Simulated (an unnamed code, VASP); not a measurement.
## One calculation of Bi2Se3, two programs

The input INCAR:

```
ALGO     = Normal         # electronic algorithm
EDIFF    = 1E-6           # SCF threshold, eV
ENCUT    = 520            # plane-wave cutoff, eV
GGA      = PE             # functional
ISIF     = 2              # what is computed and relaxed
ISMEAR   = -1             # smearing method
LASPH    = True           # aspherical terms in the spheres
LCHARG   = False          # write CHGCAR
LREAL    = False          # projectors in reciprocal space
LWAVE    = False          # write WAVECAR
NBANDS   = 32             # bands
NELM     = 100            # most SCF steps
PREC     = Accurate       # precision mode
SIGMA    = 0.03           # smearing width, eV
```

The input KPOINTS:

```
k-points
0
Gamma
  6 6 6
```

The input POSCAR:

```
Bi2Se3
1.0
    2.2326189570      1.3702331160      9.5943421996
   -1.9103796366      1.3080881372      9.5321972207
    0.1073005297     -2.2487814033      9.5094505797
Bi Se
2 3
Direct
    0.4008000000      0.4008000000      0.4008000000
    0.5992000000      0.5992000000      0.5992000000
    0.0000000000      0.0000000000      0.0000000000
    0.2117000000      0.2117000000      0.2117000000
    0.7883000000      0.7883000000      0.7883000000
```

Input for the unnamed code:

```yaml
crystal:
  lattice:
    - [2.232618957, 1.370233116, 9.5943421996]
    - [-1.9103796366, 1.3080881372, 9.5321972207]
    - [0.1073005297, -2.2487814033, 9.5094505797]
  atoms:
    - { symbol: Bi, position: [0.4008, 0.4008, 0.4008] }
    - { symbol: Bi, position: [0.5992, 0.5992, 0.5992] }
    - { symbol: Se, position: [0.0, 0.0, 0.0] }
    - { symbol: Se, position: [0.2117, 0.2117, 0.2117] }
    - { symbol: Se, position: [0.7883, 0.7883, 0.7883] }
kpoints:
  mp_grid: { grid: [6, 6, 6] }
  band_path:
    path:
      - [0.0, 0.0, 0.0]
      - [-0.5, -0.5, -0.5]
      - [0.5, 0.0, 0.0]
      - [0.0, 0.0, 0.0]
      - [0.0, 0.0, 0.5]
      - [0.0, -0.5, 0.0]
      - [0.0, 0.0, 0.0]
      - [0.5, 0.0, 0.5]
      - [-0.5, -0.5, 0.0]
    npoints: 5
scf:
  occupations: { method: fermi_dirac, width: 0.03 }
hamiltonian:
  xc: pbe
  pseudopotentials: { kind: all_electron, lapw: { basis_error: 0.0005 } }
output:
  forces: true
  stress: true
  eigenvalues: true
```

Change from the starting cell: equal xy, yz and zx shear strains of +3 %.

Alike in both runs: task single point; functional PBE; k mesh 6 × 6 × 6; occupations fermi-dirac, width 0.03 eV; no spin polarisation.

```csv
,VASP,unnamed code
version,VASP 6.6.1,unnamed code
potentials or method,"VASP PAW PBE potentials, release 64 (Bi_d, Se), cutoff 520 eV","all-electron LAPW, scalar-relativistic"
```

The unnamed code gave:

| Property | Result |
| --- | --- |
| pressure (GPa) | 2.6 |
| traceless stress, the component that is largest in VASP (GPa) | -1.75 |
| rms of the force components (eV/Å) | 0.142 |

Q: What did VASP give for the same quantities?

A: Pressure (GPa): 2.6; traceless stress, the component that is largest in VASP (GPa): -1.75; rms of the force components (eV/Å): 0.146.

Atom by atom the forces differ by 0.006 eV/Å (rms over components). The unnamed code ran all-electron here, and VASP with PAW potentials.

Neither program's run includes spin-orbit coupling.

Time and hardware:

|  | unnamed code | VASP |
| --- | --- | --- |
| wall time | 123 s | not given |
| run on | 2 threads | 1 core |
| processor | Intel Xeon Platinum 8488C (Sapphire Rapids) | Intel Xeon Platinum 8488C (Sapphire Rapids) |
| launch command | `dft run input.yaml --threads 2 --pin off --max-ram 6144MiB --backend cpu --events-out ev --progress --plain --runs-dir out` | `mpirun -np 1 vasp_std > vasp.out` |

Each run was timed once on a host shared with other jobs, which can slow it. A run may also have computed things that aren't shown. The unnamed code was a development build. These times show the scale of the cost.
